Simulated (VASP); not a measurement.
# Ga14SiN16 (a cell with a defect) in VASP: a series of runs

The runs below take Ga14SiN16 (a cell with a defect) through relaxation of the atoms, with PBE.

Everything below comes from runs of VASP 6.6.1. Logs are shortened: lines on timing, memory, paths and dates and some standing lists are left out, and cuts for length are marked.

## (1) The cell of the first run

The cell holds a defect, 31 atoms: a = 6.437 Å, b = 6.437 Å, c = 10.487 Å, α = 90.00°, β = 90.00°, γ = 120.00°.

## (2) Relaxation of the atoms, PBE, collinear spin

INCAR

```
SYSTEM = Ga14SiN16
PREC     = Accurate       ! precision mode
ENCUT    = 520            ! plane-wave cutoff, eV
EDIFF    = 1E-7           ! SCF threshold, eV
ISMEAR   = 0              ! smearing method
SIGMA    = 0.01           ! smearing width, eV
LREAL    = Auto         
LASPH    = .TRUE.         ! aspherical terms in the spheres
NELM     = 150            ! most SCF steps
ALGO     = Normal         ! electronic algorithm
ISIF     = 2              ! what is computed and relaxed
LWAVE    = .FALSE.        ! write WAVECAR
LCHARG   = .FALSE.        ! write CHGCAR
ISPIN    = 2              ! spin polarisation
MAGMOM   = 0 0 0 0 0 0 0 0 0 0 0 0 0 0 0 0.04 0 0 0 0 0 0 0 0.44 0.01 0 0.03 0.3 0 0 0 ! initial moments
LORBIT   = 11             ! projections on sites
NUPDOWN  = 1.0            ! fixed moment
GGA      = PE             ! functional
IBRION   = 2              ! ionic algorithm
NSW      = 100            ! ionic steps
EDIFFG   = -0.03          ! ionic threshold
NELECT   = 267.0        
NCORE    = 2
```

KPOINTS

```
Automatic mesh
0
Gamma
  1 1 1
  0.25 0.25 0.25
```

POSCAR

```
Ga14SiN16
1.0
    6.4372426900      0.0000000000      0.0000000000
   -3.2186213500      5.5748157000      0.0000000000
    0.0000000000      0.0000000000     10.4870679900
Si Ga N
1 14 16
Direct
    0.3333333300      0.1666666700      0.2495684300
    0.1666666700      0.3333333300      0.4995684300
    0.3333333300      0.1666666700      0.7495684300
    0.1666666700      0.3333333300      0.9995684300
    0.3333333300      0.6666666700      0.2495684300
    0.1666666700      0.8333333300      0.4995684300
    0.3333333300      0.6666666700      0.7495684300
    0.1666666700      0.8333333300      0.9995684300
    0.8333333300      0.1666666700      0.2495684300
    0.8333333300      0.1666666700      0.7495684300
    0.6666666700      0.3333333300      0.9995684300
    0.8333333300      0.6666666700      0.2495684300
    0.6666666700      0.8333333300      0.4995684300
    0.8333333300      0.6666666700      0.7495684300
    0.6666666700      0.8333333300      0.9995684300
    0.3333333300      0.1666666700      0.4379315700
    0.1666666700      0.3333333300      0.1879315700
    0.3333333300      0.1666666700      0.9379315700
    0.1666666700      0.3333333300      0.6879315700
    0.3333333300      0.6666666700      0.4379315700
    0.1666666700      0.8333333300      0.1879315700
    0.3333333300      0.6666666700      0.9379315700
    0.1666666700      0.8333333300      0.6879315700
    0.8333333300      0.1666666700      0.4379315700
    0.6666666700      0.3333333300      0.1879315700
    0.8333333300      0.1666666700      0.9379315700
    0.6666666700      0.3333333300      0.6879315700
    0.8333333300      0.6666666700      0.4379315700
    0.6666666700      0.8333333300      0.1879315700
    0.8333333300      0.6666666700      0.9379315700
    0.6666666700      0.8333333300      0.6879315700
```

Potentials or basis: VASP PAW PBE potentials, release 64 (Si, Ga_d, N).

Command:

```bash
> cat potpaw_PBE.64/Si/POTCAR potpaw_PBE.64/Ga_d/POTCAR potpaw_PBE.64/N/POTCAR > POTCAR
> mpirun -np 4 vasp_std > vasp.out
```

OUTCAR:

```text
SYSTEM = Ga14SiN16
   PREC = Accurate
   ENCUT = 520
   EDIFF = 1E-7
   ISMEAR = 0
   LREAL = Auto
   LASPH = .TRUE.
   NELM = 150
   ISIF = 2
   ISPIN = 2
   LORBIT = 11
   NUPDOWN = 1.0
   GGA = PE
   IBRION = 2
   NSW = 100
   EDIFFG = -0.03
   NELECT = 267.0

 ion  position               nearest neighbor table
   1  0.333  0.167  0.250-  17 1.97  25 1.97  21 1.97  16 1.98
   2  0.167  0.333  0.500-  16 1.97  24 1.97  20 1.97  19 1.98
   3  0.333  0.167  0.750-  19 1.97  27 1.97  23 1.97  18 1.98
   4  0.167  0.333  1.000-  18 1.97  26 1.97  22 1.97  17 1.98
   5  0.333  0.667  0.250-  21 1.97  29 1.97  17 1.97  20 1.98
   6  0.167  0.833  0.500-  20 1.97  28 1.97  16 1.97  23 1.98
   7  0.333  0.667  0.750-  23 1.97  31 1.97  19 1.97  22 1.98
   8  0.167  0.833  1.000-  22 1.97  30 1.97  18 1.97  21 1.98
   9  0.833  0.167  0.250-  25 1.97  17 1.97  29 1.97  24 1.98
  10  0.833  0.167  0.750-  27 1.97  19 1.97  31 1.97  26 1.98
  11  0.667  0.333  1.000-  26 1.97  18 1.97  30 1.97  25 1.98
  12  0.833  0.667  0.250-  29 1.97  21 1.97  25 1.97  28 1.98
  13  0.667  0.833  0.500-  28 1.97  20 1.97  24 1.97  31 1.98
  14  0.833  0.667  0.750-  31 1.97  23 1.97  27 1.97  30 1.98
  15  0.667  0.833  1.000-  30 1.97  22 1.97  26 1.97  29 1.98
  16  0.333  0.167  0.438-   2 1.97   6 1.97   1 1.98
  17  0.167  0.333  0.188-   1 1.97   9 1.97   5 1.97   4 1.98
  18  0.333  0.167  0.938-   4 1.97  11 1.97   8 1.97   3 1.98
  19  0.167  0.333  0.688-   3 1.97  10 1.97   7 1.97   2 1.98
  20  0.333  0.667  0.438-   6 1.97  13 1.97   2 1.97   5 1.98
  21  0.167  0.833  0.188-   5 1.97  12 1.97   1 1.97   8 1.98
  22  0.333  0.667  0.938-   8 1.97  15 1.97   4 1.97   7 1.98
  23  0.167  0.833  0.688-   7 1.97  14 1.97   3 1.97   6 1.98
  24  0.833  0.167  0.438-   2 1.97  13 1.97   9 1.98
  25  0.667  0.333  0.188-   9 1.97   1 1.97  12 1.97  11 1.98
  26  0.833  0.167  0.938-  11 1.97   4 1.97  15 1.97  10 1.98
  27  0.667  0.333  0.688-  10 1.97   3 1.97  14 1.97
  28  0.833  0.667  0.438-  13 1.97   6 1.97  12 1.98
  29  0.667  0.833  0.188-  12 1.97   5 1.97   9 1.97  15 1.98
  30  0.833  0.667  0.938-  15 1.97   8 1.97  11 1.97  14 1.98
  31  0.667  0.833  0.688-  14 1.97   7 1.97  10 1.97  13 1.98

  LATTYP: Found a hexagonal cell.
 ALAT       =     6.4372426900
 C/A-ratio  =     1.6291242221

  Lattice vectors:

 A1 = (   6.4372426900,   0.0000000000,   0.0000000000)
 A2 = (  -3.2186213500,   5.5748157000,   0.0000000000)
 A3 = (   0.0000000000,   0.0000000000,  10.4870679900)

Analysis of symmetry for initial positions (statically):
=====================================================================
 Subroutine PRICEL returns:
 Original cell was already a primitive cell.

 Routine SETGRP: Setting up the symmetry group for a
 hexagonal supercell.

 Subroutine GETGRP returns: Found  2 space group operations
 (whereof  2 operations were pure point group operations)
 out of a pool of 24 trial point group operations.

The static configuration has the point symmetry C_1h.

Analysis of symmetry for dynamics (positions and initial velocities):
=====================================================================
 Subroutine PRICEL returns:
 Original cell was already a primitive cell.

 Routine SETGRP: Setting up the symmetry group for a
 hexagonal supercell.

 Subroutine GETGRP returns: Found  2 space group operations
 (whereof  2 operations were pure point group operations)
 out of a pool of 24 trial point group operations.

The dynamic configuration has the point symmetry C_1h.

Analysis of structural, dynamic, and magnetic symmetry:
=====================================================================
 Subroutine PRICEL returns:
 Original cell was already a primitive cell.

 Routine SETGRP: Setting up the symmetry group for a
 hexagonal supercell.

 Subroutine GETGRP returns: Found  1 space group operations
 (whereof  1 operations were pure point group operations)
 out of a pool of 24 trial point group operations.

The overall configuration has the point symmetry C_1 .

 Subroutine INISYM returns: Found  1 space group operations
 (whereof  1 operations are pure point group operations),
[... 132 lines left out ...]
   LASPH  =      T    aspherical Exc in radial PAW
   ENCUT  =  520.0 eV  38.22 Ry    6.18 a.u.  11.97 11.97 19.50*2*pi/ulx,y,z
   NELM   =    150;   NELMIN=  2; NELMDL= -5     # of ELM steps
   EDIFF  = 0.1E-06   stopping-criterion for ELM
   LREAL  =      T    real-space projection
   EDIFFG = -.3E-01   stopping-criterion for IOM
   NSW    =    100    number of steps for IOM
   IBRION =      2    ionic relax: 0-MD 1-quasi-New 2-CG
   NFREE  =      1    steps in history (QN), initial steepest desc. (CG)
   ISIF   =      2    stress and relaxation
   ISYM   =      2    0-nonsym 1-usesym 2-fastsym
   POTIM  = 0.5000    time-step for ionic-motion
   TEBEG  =    0.0;   TEEND  =   0.0 temperature during run
   PSTRESS=    0.0 pullay stress
   NELECT =     267.0000    total number of electrons
   NUPDOWN=       1.0000    fix difference up-down
   EMIN   =  10.00;   EMAX   =-10.00  energy-range for DOS
   EFERMI =   0.00;   METHOD = LEGACY
   ISMEAR =     0;   SIGMA  =   0.01  broadening in eV -4-tet -1-fermi 0-gaus
   EFERMI_NEDOS =   21; number of points for ismear=-14 and -15
   IALGO  =     38    algorithm
   IMIX   =      4    mixing-type and parameters
     AMIX     =   0.40;   BMIX     =  1.00
     AMIX_MAG =   1.60;   BMIX_MAG =  1.00
  volume/ion in A,a.u.               =      12.14        81.93
  Fermi-wavevector in a.u.,A,eV,Ry     =   1.460104  2.759196 29.006306  2.131903
  Thomas-Fermi vector in A             =   2.576593
   LORBIT       =     11    0 simple, 1 ext, 2 COOP (PROOUT), +10 PAW based schemes
   GGA     = PE    functional components
   LHFCALC =     F    Hartree Fock is set to
   AEXX    =    0.0000 exact exchange contribution
   IVDW    =     0    specifies the selected vdW correction
   LEPSILON=     F    determine dielectric tensor
   LRPA    =     F    only Hartree local field effects (RPA)
 conjugate gradient relaxation of ions
 spin polarized calculation
 Gauss-broadening in eV      SIGMA  =   0.01
  energy-cutoff  :      520.00
  volume of cell :      376.34
 maximum number of plane-waves:     10144
   NGX = 23   NGY = 23   NGZ = 39

--------------------------------------- Ionic step        1  -------------------------------------------

 number of electron     266.9999695 magnetization       1.0000011

 Free energy of the ion-electron system (eV)
  ---------------------------------------------------
  ext. energy  EPLUGINS =         0.00000000
  ---------------------------------------------------
  free energy    TOTEN  =      -186.36067060 eV

  energy without entropy =     -186.36067060  energy(sigma->0) =     -186.36067060

------------------------ aborting loop because EDIFF is reached ----------------------------------------

  FORCE on cell =-STRESS in cart. coord.  units (eV):
  Direction    XX          YY          ZZ          XY          YZ          ZX
  --------------------------------------------------------------------------------------
  -------------------------------------------------------------------------------------
  Total       -2.7213477     -3.1819456      5.7180881      0.3986506      0.3277494      0.5679320
  in kB      -11.5853760    -13.5462428     24.3431593      1.6971434      1.3953014      2.4178116
  external PRESSURE =      -0.2628198 kB  Pullay stress =       0.0000000 kB
[... 176 lines left out ...]
  FREE ENERGIE OF THE ION-ELECTRON SYSTEM (eV)
  ---------------------------------------------------
  free  energy   TOTEN  =      -187.8281222681 eV

  energy  without entropy=     -187.8281222681  energy(sigma->0) =     -187.82812227

[... ionic steps 4 to 15 ...]

--------------------------------------- Ionic step       16  -------------------------------------------

 number of electron     267.0000001 magnetization       0.9999999

------------------------ aborting loop because EDIFF is reached ----------------------------------------
[... 125 lines left out ...]
--------------------------------------- Ionic step       18  -------------------------------------------

 number of electron     267.0000002 magnetization       0.9999999

 Free energy of the ion-electron system (eV)
  ---------------------------------------------------
  ext. energy  EPLUGINS =         0.00000000
  ---------------------------------------------------
  free energy    TOTEN  =      -188.18782471 eV

  energy without entropy =     -188.18782471  energy(sigma->0) =     -188.18782471

 E-fermi :   5.2803     XC(G=0): -11.2371

 val. band max:        5.1923210981   @ k =  -0.2500   0.5000   0.2500
 cond. band min:       5.4743894186   @ k =  -0.2500   0.5000   0.2500
 fundamental gap:      0.2820683205
 Fermi energy:         5.0208686867

 spin component 1

 k-point     1 :       0.2500    0.2500    0.2500
  band No.  band energies     occupation
      1     -11.2027      1.00000
      2     -10.7934      1.00000
      3     -10.6925      1.00000
      4     -10.5976      1.00000
      5     -10.5415      1.00000
      6     -10.4974      1.00000
[... 877 lines left out ...]
    144      10.3946      0.00000
    145      10.4965      0.00000
 Fermi energy:         5.2802881613

 spin component 2

 k-point     1 :       0.2500    0.2500    0.2500
  band No.  band energies     occupation
      1     -11.1922      1.00000
      2     -10.7883      1.00000
      3     -10.6864      1.00000
      4     -10.5923      1.00000
      5     -10.5377      1.00000
      6     -10.4913      1.00000
[... 877 lines left out ...]
    144      10.4167      0.00000
    145      10.5175      0.00000
 [bands above 145 left out]

------------------------ aborting loop because EDIFF is reached ----------------------------------------

  FORCE on cell =-STRESS in cart. coord.  units (eV):
  Direction    XX          YY          ZZ          XY          YZ          ZX
  --------------------------------------------------------------------------------------
  -------------------------------------------------------------------------------------
  Total        0.7458261     -0.1559158      8.4734616      0.7800571      0.5506845      0.9538649
  in kB        3.1751461     -0.6637678     36.0733909      3.3208748      2.3443852      4.0608128
  external PRESSURE =      12.8615897 kB  Pullay stress =       0.0000000 kB
[... 46 lines left out ...]
  FREE ENERGIE OF THE ION-ELECTRON SYSTEM (eV)
  ---------------------------------------------------
  free  energy   TOTEN  =      -188.1878247133 eV

  energy  without entropy=     -188.1878247133  energy(sigma->0) =     -188.18782471

 reached required accuracy - stopping structural energy minimisation

 total charge

# of ion       s       p       d       tot
------------------------------------------
    1        0.682   0.893   0.000   1.575
    2        0.791   0.863  10.164  11.817
    3        0.804   0.883  10.173  11.859
    4        0.799   0.872  10.164  11.835
    5        0.795   0.838  10.147  11.781
    6        0.791   0.863  10.164  11.817
[... 23 lines left out ...]
   30        1.238   2.479   0.000   3.717
   31        1.235   2.489   0.000   3.725
--------------------------------------------------
tot         31.690  52.591 142.254 226.535

 magnetization (x)

# of ion       s       p       d       tot
------------------------------------------
    1       -0.000  -0.000   0.000  -0.001
    2       -0.003  -0.003   0.006  -0.000
    3       -0.000  -0.000   0.001   0.001
    4       -0.000  -0.000   0.000  -0.000
    5       -0.000   0.000   0.000   0.000
    6       -0.003  -0.003   0.006  -0.000
[... 23 lines left out ...]
   30        0.000   0.002   0.000   0.003
   31       -0.000  -0.002   0.000  -0.002
--------------------------------------------------
tot          0.001   0.666   0.034   0.701
```

Run time: 43 min. Hardware: 4 MPI ranks of Intel Xeon 6975P-C (Granite Rapids), shared host; peak memory 0.34 GiB.

Results:

* Free energy: -188.1878 eV
* Energy gained by relaxing: 58.9 meV/atom
* Ionic steps: 18
* Largest force after relaxing: 0.025 eV/Å
* Net moment: 1.00 μB per cell
* Site moments: Si -0.00; Ga -0.00, +0.00, -0.01 (each value once); N +0.05, +0.00, -0.00, +0.30, +0.01 (each value once) μB
* Valence electrons inside the program's atomic spheres: Si 1.57; Ga 11.82, 11.86, 11.84, 11.78, 11.81, 11.77, 11.80, 11.88, 11.85 (each value once); N 3.77, 3.72, 3.73, 3.71, 3.67 (each value once)

Forces in eV/Å, atoms in the order of the input:
```
Si  -0.005 -0.003  0.025
Ga  -0.009  0.005  0.009
Ga   0.010  0.006 -0.008
Ga   0.004 -0.002  0.002
Ga  -0.016 -0.009  0.013
Ga   0.000 -0.011  0.009
Ga   0.005  0.003 -0.008
Ga   0.001  0.004  0.002
Ga  -0.004 -0.005  0.004
Ga   0.008  0.003 -0.007
Ga   0.005  0.003 -0.002
Ga  -0.006 -0.001  0.004
Ga  -0.008 -0.005 -0.021
Ga   0.006  0.005 -0.007
Ga  -0.003 -0.001  0.003
N    0.010  0.006 -0.008
N   -0.003 -0.006  0.001
N    0.002  0.001 -0.006
N    0.011  0.002 -0.002
N   -0.013 -0.008  0.005
N   -0.007  0.000  0.001
N   -0.004 -0.002 -0.004
N    0.007  0.008 -0.002
N    0.000  0.002 -0.002
N   -0.006 -0.003  0.004
N    0.005 -0.001  0.003
N    0.014  0.008 -0.004
N    0.002 -0.001 -0.002
N   -0.015 -0.008  0.000
N    0.002  0.005  0.003
N    0.006  0.003 -0.004
```

The path:
| step | energy change (eV) | largest force (eV/Å) | pressure (GPa) |
| --- | --- | --- | --- |
| 1 | 0.0000 | 3.9118 | -0.03 |
| 2 | -1.2515 | 3.5673 | 1.23 |
| 3 | -1.4675 | 1.1949 | 0.43 |
| 4 | -1.7402 | 0.6115 | 0.87 |
| 5 | -1.7404 | 0.6186 | 0.89 |
| 6 | -1.7946 | 0.5133 | 0.98 |
| 7 | -1.7948 | 0.5639 | 0.99 |
| 8 | -1.8121 | 0.4932 | 1.25 |
| 9 | -1.8139 | 0.2340 | 1.19 |
| 10 | -1.8211 | 0.1151 | 1.26 |
| 11 | -1.8212 | 0.1236 | 1.26 |
| 12 | -1.8242 | 0.0801 | 1.28 |
| 13 | -1.8246 | 0.1234 | 1.28 |
| 14 | -1.8259 | 0.1211 | 1.31 |
| 15 | -1.8259 | 0.1177 | 1.31 |
| 16 | -1.8267 | 0.0385 | 1.29 |
| 17 | -1.8268 | 0.0309 | 1.29 |
| 18 | -1.8272 | 0.0252 | 1.29 |

Final structure:
```xyz
31
Lattice="6.4372 0.0000 0.0000 -3.2186 5.5748 0.0000 0.0000 0.0000 10.4871" Properties=species:S:1:pos:R:3 pbc="T T T"
Si    1.5942    0.9204    2.6730
Ga    0.0329    1.8320    5.1903
Ga    1.6584    0.9575    7.8036
Ga    0.0148    1.8453   10.4784
Ga    0.0215    3.7289    2.6458
Ga   -1.6156    4.6873    5.1903
Ga   -0.0081    3.7119    7.8359
Ga   -1.6131    4.6650   10.4784
Ga    4.8032    0.8949    2.6911
Ga    4.8095    0.9572    7.8077
Ga    3.2072    1.8517   10.4447
Ga    3.1766    3.7123    2.6911
Ga    1.5866    4.6326    5.2741
Ga    3.2337    3.6865    7.8077
Ga    1.6148    4.6489   10.4702
N     1.5334    0.8853    4.3781
N     0.1043    1.8019    2.0046
N     1.6001    0.9238    9.8378
N     0.0205    1.8542    7.1967
N    -0.0133    3.7088    4.5927
N    -1.6059    4.7642    2.0046
N    -0.0086    3.7116    9.8545
N    -1.6026    4.6654    7.1967
N     4.9290    0.8399    4.5793
N     3.0975    1.7884    2.0120
N     4.8423    0.9327    9.8763
N     3.2367    1.8687    7.3354
N     3.1919    3.8487    4.5794
N     1.5993    4.6399    1.9532
N     3.2289    3.7273    9.8763
N     1.6090    4.6455    7.2554
```

Caveat: the k points lie up to 0.56 Å⁻¹ apart; the cell carries a net charge on a neutralising background, which shifts energy and pressure; the cell is charged against a uniform background, so pressure and absolute levels hang on convention; the total moment is fixed, so each spin has its own Fermi level and the state may be an excited one.

[end of part 1 of 2]
